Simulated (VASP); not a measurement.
Input of a VASP 6.6.1 run:

INCAR

```
SYSTEM = Mn
PREC     = Accurate       ! precision mode
ENCUT    = 600            ! plane-wave cutoff, eV
EDIFF    = 1E-6           ! SCF threshold, eV
ISMEAR   = 0              ! smearing method
SIGMA    = 0.1            ! smearing width, eV
LREAL    = .False.        ! projectors in reciprocal space
LASPH    = .True.         ! aspherical terms in the spheres
NELM     = 100            ! most SCF steps
ALGO     = Fast           ! electronic algorithm
ISIF     = 4              ! what is computed and relaxed
LWAVE    = .False.        ! write WAVECAR
LCHARG   = .False.        ! write CHGCAR
GGA      = PE             ! functional
IBRION   = 2              ! ionic algorithm
NSW      = 50             ! ionic steps
EDIFFG   = -0.01          ! ionic threshold
```

KPOINTS

```
regular mesh
0
Gamma
  21 21 10
  0 0 0
```

POSCAR

```
Mn
1.0
    2.4044728138      0.0000000000      0.0000000000
   -1.2022364069      2.0823345394      0.0000000000
    0.0000000000      0.0000000000      3.8912980168
Mn
2
Direct
    0.6666666667      0.3333333333      0.7500000000
    0.3333333333      0.6666666667      0.2500000000
```

Potentials or basis: VASP PAW PBE potentials, release 64 (Mn_pv).

Launch:

```sh
$ cat potpaw_PBE.64/Mn_pv/POTCAR > POTCAR
$ mpirun -np 1 vasp_std > vasp.out
```

Question: Estimate the band gap on the k mesh.

Answer: Zero (bands 13 and 14 overlap by 2.49 eV).

Final structure:
```
Mn
1.0
     2.40528    0.00000    0.00000
    -1.20264    2.08303    0.00000
     0.00000    0.00000    3.88870
Mn
2
Cartesian
  1.2026 0.6943 2.9165
  0.0000 1.3887 0.9722
```

Caveat: the run has no spin polarisation. Spin polarisation is off, so any magnetic state and its effect on volume and gap are missing.

Timing: the PBE cell relaxation behind this (2 atoms in its input) took 75 s (wall time) on one MPI rank of AMD EPYC 9R45 (Zen 5). The host was shared, so the time is rough.
